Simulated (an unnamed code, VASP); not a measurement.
# One calculation of AsSe2, two programs

```
As Se
1.0
     2.14864   -2.96161    0.00000
     2.14864    2.96161    0.00000
     0.00000    0.00000    5.94273
As Se
1 2
Direct
  0.00000 0.00000 0.00000
  0.00000 0.50000 0.26457
  0.50000 0.00000 0.73543
```

Change from the starting cell: species swapped into the Ta2H type (C222, No. 21).

Alike in both runs: task single point; functional PBE; k mesh 6 × 6 × 4; occupations gaussian, width 0.1 eV; no spin polarisation.

|  | VASP | unnamed code |
| --- | --- | --- |
| version | VASP 6.6.1 | unnamed code |
| potentials or method | VASP PAW PBE potentials, release 64 (As, Se), cutoff 520 eV | scalar-relativistic, plane waves, PAW |
| valence electrons in the cell | 17 | 47 |

The unnamed code gave:

- gap on the k mesh at the Fermi level (eV): none
- pressure (GPa): 6.1
- traceless stress, the component that is largest in VASP (GPa): -0.76
- rms of the force components (eV/Å): 0.421

Question: Estimate VASP's values.

Answer: gap on the k mesh at the Fermi level (eV): none; pressure (GPa): 6.3; traceless stress, the component that is largest in VASP (GPa): -0.83; rms of the force components (eV/Å): 0.437.

Atom by atom the forces differ by 0.017 eV/Å (rms over components). A gap of «none» marks a metal or a gap that the smearing closes. VASP's potentials hold 17 valence electrons a cell and the unnamed code's 47, so a difference there can come from the potentials and not from the codes.

Cost of the runs:

|  | VASP | unnamed code |
| --- | --- | --- |
| wall time | not given | 4.9 s |
| run on | 1 core | 1 thread |
| processor | Intel Xeon 6975P-C (Granite Rapids) | Arm Neoverse V2 |
| launch command | `mpirun -np 1 vasp_std > vasp.out` | `dft run input.yaml --threads 1 --pin off --max-ram 2560MiB --backend cpu --events-out ev --progress --plain --runs-dir out` |

Each run was timed once on a shared host, so it is rough. A run may also have computed things that aren't shown. The unnamed code was a development build. These times show the scale of the cost.
